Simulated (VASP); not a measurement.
# SiPtSe2 in VASP: a series of runs

The runs below take SiPtSe2 through single point, with PBE+D3(BJ).

All numbers are computed with VASP 6.6.1; they aren't measurements. Logs are shortened: lines on timing, memory, paths and dates and some standing lists are left out, and cuts for length are marked.

### Step 1. The cell of the first run

The cell holds a slab with vacuum, 4 atoms: a = 3.707 Å, b = 3.707 Å, c = 18.149 Å, α = 90.00°, β = 90.00°, γ = 120.00°.

### Step 2. Single point, PBE+D3(BJ), collinear spin

The input, INCAR:

```
SYSTEM = SiPtSe2
PREC = Accurate
ENCUT = 400
EDIFF = 1E-6
ISMEAR = 0
SIGMA = 0.05
LREAL = .FALSE.
LASPH = .TRUE.
NELM = 200
ALGO = Normal
ISIF = 2
LWAVE = .FALSE.
LCHARG = .FALSE.
ISPIN = 2
MAGMOM = 0 0 0 2
LORBIT = 11
LMAXMIX = 4
LDIPOL = .TRUE.
IDIPOL = 3
DIPOL = 0.5 0.5 0.339
GGA = PE
IVDW = 12
NBANDS = 25
GGA_COMPAT = .FALSE.
NELMDL = -8
```

The input, KPOINTS:

```
Automatic mesh
0
G
  9 9 1
  0 0 0
```

The input, POSCAR:

```
SiPtSe2
1.0
    3.7070359042      0.0000000000      0.0000000000
   -1.8535179521      3.2103872658      0.0000000000
    0.0000000000      0.0000000000     18.1490805486
Se Pt Si
2 1 1
Direct
    0.6666666667      0.3333333333      0.2203968399
    0.3333333333      0.6666666667      0.3663590853
    0.0000000000      0.0000000000      0.2933779626
    0.5000000000      1.3333333333      0.4772796927
```

Potentials or basis: VASP PAW PBE potentials, release 64 (Se, Pt, Si).

Launch:

```
$ cat potpaw_PBE.64/Se/POTCAR potpaw_PBE.64/Pt/POTCAR potpaw_PBE.64/Si/POTCAR > POTCAR
$ mpirun -np 1 vasp_std > vasp.out
```

OUTCAR:

```text
SYSTEM = SiPtSe2
   PREC = Accurate
   ENCUT = 400
   EDIFF = 1E-6
   ISMEAR = 0
   LREAL = .FALSE.
   LASPH = .TRUE.
   NELM = 200
   ISIF = 2
   ISPIN = 2
   LORBIT = 11
   GGA = PE
   IVDW = 12
   NELMDL = -8
 IVDW          = 12

 ion  position               nearest neighbor table
   1  0.667  0.333  0.220-   3 2.52   3 2.52   3 2.52
   2  0.333  0.667  0.366-   3 2.52   3 2.52   3 2.52   4 2.59
   3  0.000  0.000  0.293-   1 2.52   2 2.52   1 2.52   2 2.52   1 2.52   2 2.52
   4  0.500  0.333  0.477-   2 2.59

  LATTYP: Found a hexagonal cell.
 ALAT       =     3.7070359042
 C/A-ratio  =     4.8958469833

  Lattice vectors:

 A1 = (   3.7070359042,   0.0000000000,   0.0000000000)
 A2 = (  -1.8535179521,   3.2103872658,   0.0000000000)
 A3 = (   0.0000000000,   0.0000000000,  18.1490805486)

Analysis of symmetry for initial positions (statically):
=====================================================================
 Subroutine PRICEL returns:
 Original cell was already a primitive cell.

 Routine SETGRP: Setting up the symmetry group for a
 hexagonal supercell.

 Subroutine GETGRP returns: Found  1 space group operations
 (whereof  1 operations were pure point group operations)
 out of a pool of 24 trial point group operations.

The static configuration has the point symmetry C_1 .

Analysis of symmetry for dynamics (positions and initial velocities):
=====================================================================
 Subroutine PRICEL returns:
 Original cell was already a primitive cell.

 Routine SETGRP: Setting up the symmetry group for a
 hexagonal supercell.

 Subroutine GETGRP returns: Found  1 space group operations
 (whereof  1 operations were pure point group operations)
 out of a pool of 24 trial point group operations.

The dynamic configuration has the point symmetry C_1 .

Analysis of structural, dynamic, and magnetic symmetry:
=====================================================================
 Subroutine PRICEL returns:
 Original cell was already a primitive cell.

 Routine SETGRP: Setting up the symmetry group for a
 hexagonal supercell.

 Subroutine GETGRP returns: Found  1 space group operations
 (whereof  1 operations were pure point group operations)
 out of a pool of 24 trial point group operations.

The overall configuration has the point symmetry C_1 .

 Subroutine INISYM returns: Found  1 space group operations
 (whereof  1 operations are pure point group operations),
 and found     1 'primitive' translations

----------------------------------------------------------------------------------------

                                     Primitive cell

  volume of cell :     215.9926

  direct lattice vectors                    reciprocal lattice vectors
     3.707035904  0.000000000  0.000000000     0.269757301  0.155744450  0.000000000
    -1.853517952  3.210387266  0.000000000     0.000000000  0.311488901  0.000000000
     0.000000000  0.000000000 18.149080549     0.000000000  0.000000000  0.055099210

  length of vectors
     3.707035904  3.707035904 18.149080549     0.311488901  0.311488901  0.055099210

  position of ions in fractional coordinates (direct lattice)
     0.666666667  0.333333333  0.220396840
     0.333333333  0.666666667  0.366359085
     0.000000000  0.000000000  0.293377963
     0.500000000  0.333333333  0.477279693

  ion indices of the primitive-cell ions
   primitive index   ion index
                 1           1
                 2           2
                 3           3
                 4           4

----------------------------------------------------------------------------------------

 KPOINTS: Automatic mesh

Automatic generation of k-mesh.
 Grid dimensions read from file:
 generate k-points for:    9    9    1

 Generating k-lattice:

  Cartesian coordinates                     Fractional coordinates (reciprocal lattice)
     0.029973033  0.017304939  0.000000000     0.111111111  0.000000000  0.000000000
     0.000000000  0.034609878  0.000000000     0.000000000  0.111111111  0.000000000
     0.000000000  0.000000000  0.055099210     0.000000000  0.000000000  1.000000000

  Length of vectors
     0.034609878  0.034609878  0.055099210

  Shift w.r.t. Gamma in fractional coordinates (k-lattice)
     0.000000000  0.000000000  0.000000000

 Subroutine IBZKPT returns following result:
 ===========================================

 Found     41 irreducible k-points:

 Following reciprocal coordinates:
            Coordinates               Weight
  0.000000  0.000000  0.000000      1.000000
  0.111111  0.000000  0.000000      2.000000
  0.000000  0.111111  0.000000      2.000000
 -0.111111  0.111111  0.000000      2.000000
  0.222222  0.000000  0.000000      2.000000
  0.000000  0.222222  0.000000      2.000000
[... 16 lines left out ...]
  0.333333  0.111111  0.000000      2.000000
 -0.111111  0.444444  0.000000      2.000000
 [... further k-points ...]
   k-points           NKPTS =     41   k-points in BZ     NKDIM =     41   number of bands    NBANDS=     25
   number of dos      NEDOS =    301   number of ions     NIONS =      4
   total plane-waves  NPLWV =  69120
   dimension x,y,z NGX =    24 NGY =   24 NGZ =  120
   dimension x,y,z NGXF=    48 NGYF=   48 NGZF=  240
   ions per type =               2   1   1
   NGX,Y,Z   is equivalent  to a cutoff of  10.76, 10.76, 10.99 a.u.
   NGXF,Y,Z  is equivalent  to a cutoff of  21.53, 21.53, 21.98 a.u.
 SYSTEM =  SiPtSe2
   PREC   = accura    normal or accurate (medium, high low for compatibility)
   ISTART =      0    job   : 0-new  1-cont  2-samecut
   ICHARG =      2    charge: 1-file 2-atom 10-const
   ISPIN  =      2    spin polarized calculation?
   LNONCOLLINEAR =      F non collinear calculations
   LSORBIT =      F    spin-orbit coupling
   LASPH  =      T    aspherical Exc in radial PAW
   ENCUT  =  400.0 eV  29.40 Ry    5.42 a.u.   6.05  6.05 29.60*2*pi/ulx,y,z
   NELM   =    200;   NELMIN=  2; NELMDL= -8     # of ELM steps
   EDIFF  = 0.1E-05   stopping-criterion for ELM
   LREAL  =      F    real-space projection
   EDIFFG = 0.1E-04   stopping-criterion for IOM
   NSW    =      0    number of steps for IOM
   IBRION =     -1    ionic relax: 0-MD 1-quasi-New 2-CG
   NFREE  =      0    steps in history (QN), initial steepest desc. (CG)
   ISIF   =      2    stress and relaxation
   ISYM   =      2    0-nonsym 1-usesym 2-fastsym
   POTIM  = 0.5000    time-step for ionic-motion
   TEBEG  =    0.0;   TEEND  =   0.0 temperature during run
   PSTRESS=    0.0 pullay stress
   NELECT =      26.0000    total number of electrons
   NUPDOWN=      -1.0000    fix difference up-down
   EMIN   =  10.00;   EMAX   =-10.00  energy-range for DOS
   EFERMI =   0.00;   METHOD = LEGACY
   ISMEAR =     0;   SIGMA  =   0.05  broadening in eV -4-tet -1-fermi 0-gaus
   EFERMI_NEDOS =   21; number of points for ismear=-14 and -15
   IALGO  =     38    algorithm
   IMIX   =      4    mixing-type and parameters
     AMIX     =   0.40;   BMIX     =  1.00
     AMIX_MAG =   1.60;   BMIX_MAG =  1.00
  volume/ion in A,a.u.               =      54.00       364.40
  Fermi-wavevector in a.u.,A,eV,Ry     =   0.808326  1.527514  8.889914  0.653390
  Thomas-Fermi vector in A             =   1.917110
   LORBIT       =     11    0 simple, 1 ext, 2 COOP (PROOUT), +10 PAW based schemes
   GGA     = PE    functional components
   LHFCALC =     F    Hartree Fock is set to
   AEXX    =    0.0000 exact exchange contribution
   IVDW    =    12    specifies the selected vdW correction
   LEPSILON=     F    determine dielectric tensor
   LRPA    =     F    only Hartree local field effects (RPA)
 spin polarized calculation
 Gauss-broadening in eV      SIGMA  =   0.05
  energy-cutoff  :      400.00
  volume of cell :      215.99
 maximum number of plane-waves:      3955
   NGX = 13   NGY = 13   NGZ = 59

 dipolmoment           0.000000      0.000000      0.055050 electrons x Angstroem

 number of electron      25.9999996 magnetization       0.0001989

 number of electron      25.9999996 magnetization      -0.0002894

 dipolmoment           0.000000      0.000000     -0.021689 electrons x Angstroem

 Free energy of the ion-electron system (eV)
  ---------------------------------------------------
  ext. energy  EPLUGINS =         0.00000000
  ---------------------------------------------------
  free energy    TOTEN  =       -17.33136224 eV

  energy without entropy =      -17.32883741  energy(sigma->0) =      -17.33009982

 E-fermi :  -0.5182     XC(G=0):  -4.7411

 val. band max:       -0.5221504494   @ k =  -0.1111   0.2222   0.0000
 cond. band min:      -0.4950454285   @ k =  -0.3333  -0.4444   0.0000
 fundamental gap:      0.0271050209
 Fermi energy:        -0.5182133781

 spin component 1

 k-point     1 :       0.0000    0.0000    0.0000
  band No.  band energies     occupation
      1     -15.8706      1.00000
      2     -14.1291      1.00000
      3      -8.7304      1.00000
      4      -6.5577      1.00000
      5      -6.5008      1.00000
      6      -6.0684      1.00000
[... 17 lines left out ...]
     24       6.7178      0.00000
     25       7.1096      0.00000

 k-point     2 :       0.1111    0.0000    0.0000
  band No.  band energies     occupation
      1     -15.7457      1.00000
      2     -14.1112      1.00000
      3      -8.6461      1.00000
      4      -6.5386      1.00000
      5      -6.4737      1.00000
      6      -5.9183      1.00000
[... 17 lines left out ...]
     24       7.0097      0.00000
     25       7.3015      0.00000
[... 586 lines left out ...]
     24       7.5264      0.00000
     25       8.0712      0.00000

 k-point    24 :      -0.1111    0.4444    0.0000
  band No.  band energies     occupation
      1     -14.6844      1.00000
      2     -13.9418      1.00000
      3      -8.2343      1.00000
      4      -6.8346      1.00000
      5      -6.2028      1.00000
      6      -5.6866      1.00000
[... 17 lines left out ...]
     24       7.4889      0.00000
     25       8.1664      0.00000

 [... further k-points ...]

 spin component 2

 k-point     1 :       0.0000    0.0000    0.0000
  band No.  band energies     occupation
      1     -15.8706      1.00000
      2     -14.1291      1.00000
      3      -8.7305      1.00000
      4      -6.5577      1.00000
      5      -6.5009      1.00000
      6      -6.0684      1.00000
[... 17 lines left out ...]
     24       6.7175      0.00000
     25       7.0889      0.00000

 k-point     2 :       0.1111    0.0000    0.0000
  band No.  band energies     occupation
      1     -15.7457      1.00000
      2     -14.1112      1.00000
      3      -8.6461      1.00000
      4      -6.5386      1.00000
      5      -6.4737      1.00000
      6      -5.9184      1.00000
[... 17 lines left out ...]
     24       7.0077      0.00000
     25       7.2847      0.00000
[... 586 lines left out ...]
     24       7.5140      0.00000
     25       8.0642      0.00000

 k-point    24 :      -0.1111    0.4444    0.0000
  band No.  band energies     occupation
      1     -14.6844      1.00000
      2     -13.9418      1.00000
      3      -8.2343      1.00000
      4      -6.8346      1.00000
      5      -6.2029      1.00000
      6      -5.6867      1.00000
[... 17 lines left out ...]
     24       7.4756      0.00000
     25       8.1591      0.00000

 [... further k-points ...]

------------------------ aborting loop because EDIFF is reached ----------------------------------------

 vacuum level on the upper side and lower side of the slab       (xc-potential included)        -0.161         0.158

 Edisp (eV)   -1.39184

 E8    (eV) :    -0.6250

  FORCE on cell =-STRESS in cart. coord.  units (eV):
  Direction    XX          YY          ZZ          XY          YZ          ZX
  --------------------------------------------------------------------------------------
  -------------------------------------------------------------------------------------
  Total      -1.24644    -1.36646     1.25407     0.04856     0.26465     0.31228
  in kB      -9.24577   -10.13602     9.30239     0.36017     1.96307     2.31641
  external pressure =       -3.36 kB  Pullay stress =        0.00 kB

 VOLUME and BASIS-vectors are now :
 -----------------------------------------------------------------------------
  energy-cutoff  :      400.00
  volume of cell :      215.99
      direct lattice vectors                 reciprocal lattice vectors
     3.707035904  0.000000000  0.000000000     0.269757301  0.155744450  0.000000000
    -1.853517952  3.210387266  0.000000000     0.000000000  0.311488901  0.000000000
     0.000000000  0.000000000 18.149080549     0.000000000  0.000000000  0.055099210

 POSITION                                       TOTAL-FORCE (eV/Angst)
 -----------------------------------------------------------------------------------
      1.85352      1.07013      4.00000         0.012761     -0.057599     -0.091537
     -0.00000      2.14026      6.64908         0.373007     -0.022715      0.841497
      0.00000      0.00000      5.32454        -0.336431      0.014973     -0.769374
      1.23568      1.07013      8.66219        -0.049337      0.065341      0.019413
 -----------------------------------------------------------------------------------
    total drift:                               -0.000132      0.000007     -0.000149

  FREE ENERGIE OF THE ION-ELECTRON SYSTEM (eV)
  ---------------------------------------------------
  free  energy   TOTEN  =       -18.7232018599 eV

  energy  without entropy=      -18.7206770242  energy(sigma->0) =      -18.72193944

 vacuum level on the upper side and lower side of the slab         4.079         4.362

 total charge

# of ion       s       p       d       tot
------------------------------------------
    1        1.482   2.229   0.060   3.771
    2        1.477   2.246   0.088   3.811
    3        0.672   0.646   8.094   9.411
    4        0.944   0.528   0.000   1.471
--------------------------------------------------
tot          4.574   5.648   8.242  18.464

 magnetization (x)

# of ion       s       p       d       tot
------------------------------------------
    1       -0.000  -0.000  -0.000  -0.000
    2       -0.000   0.000  -0.000   0.000
    3       -0.000  -0.000  -0.000  -0.000
    4        0.000  -0.000   0.000  -0.000
--------------------------------------------------
tot         -0.000  -0.000  -0.000  -0.000
```

Run time: 16 min. Hardware: 1 thread of Intel Xeon 8259CL, shared host; peak memory 0.46 GiB.

What came out:

```yaml
Free_energy: -18.7232 eV
Largest_force: 0.921 eV/Å
Band_gap_on_the_k_mesh: zero (filled and empty bands overlap)
Net_moment: 0.00 μB per cell
Valence_electrons_inside_the_program's_atomic_spheres: Se 3.77, 3.81; Pt 9.41; Si 1.47
Dispersion_energy_per_atom: -0.348 eV
```

Forces in eV/Å, atoms in the order of the input:
```
Se   0.013 -0.058 -0.092
Se   0.373 -0.023  0.841
Pt  -0.336  0.015 -0.769
Si  -0.049  0.065  0.019
```

Caveat: spin-orbit coupling is left out, which moves the levels of the heavy elements.

### Step 3. Single point, PBE+D3(BJ), collinear spin

The input, INCAR:

```
  PREC = Accurate
  ENCUT = 400
  EDIFF = 1E-6
  ISMEAR = 0
  SIGMA = 0.05
  LREAL = False
  LASPH = True
  NELM = 200
  ALGO = Normal
  ISIF = 2
  LWAVE = False
  LCHARG = False
  ISPIN = 2
  MAGMOM = 0 0 0 2
  LORBIT = 11
  LMAXMIX = 4
  LDIPOL = True
  IDIPOL = 3
  DIPOL = 0.5 0.5 0.336
  GGA = PE
  IVDW = 12
  NBANDS = 25
  GGA_COMPAT = False
  NELMDL = -8
```

The input, KPOINTS:

```
Automatic mesh
0
Gamma
  9 9 1
```

Changes to POSCAR since step 2:

```diff
@@ -11,2 +11,2 @@
     0.0000000000      0.0000000000      0.2933779626
-    0.5000000000      1.3333333333      0.4772796927
+    0.8333333333      1.0000000000      0.4631316152
```

Potentials or basis: VASP PAW PBE potentials, release 64 (Se, Pt, Si).

Launch:

```
$ cat potpaw_PBE.64/Se/POTCAR potpaw_PBE.64/Pt/POTCAR potpaw_PBE.64/Si/POTCAR > POTCAR
$ mpirun -np 1 vasp_std > vasp.out
```

It took 15 min on 1 thread of Intel Xeon 8259CL, shared host; peak memory 0.46 GiB.

It converged, with:

```yaml
Free_energy: -18.6676 eV
Largest_force: 0.824 eV/Å
Band_gap_on_the_k_mesh: zero (filled and empty bands overlap)
Net_moment: 0.00 μB per cell
Valence_electrons_inside_the_program's_atomic_spheres: Se 3.77, 3.85; Pt 9.43; Si 1.50
Dispersion_energy_per_atom: -0.350 eV
```

Forces on the atoms (eV/Å):
```
Se   0.058  0.005 -0.352
Se  -0.469 -0.146  0.662
Pt   0.260 -0.046 -0.330
Si   0.151  0.187  0.020
```

Levels at points of the mesh, in eV from the Fermi level:
Spin up:
```tsv
k point	band 11	band 12	band 13	band 14	band 15	band 16
(0.00, 0.00, 0.00)	-1.83	-1.58	0.78	1.12	1.45	2.56
```
Spin down:
| k point | band 10 | band 11 | band 12 | band 13 | band 14 | band 15 | band 16 | band 17 |
| --- | --- | --- | --- | --- | --- | --- | --- | --- |
| (0.00, 0.00, 0.00) | -2.31 | -1.83 | -1.58 | 0.78 | 1.12 | 1.45 | 2.56 | 3.32 |

Caveat: spin-orbit coupling is left out, which moves the levels of the heavy elements.

The gap in the log of VASP goes by the Fermi energy; the results here count the filled bands.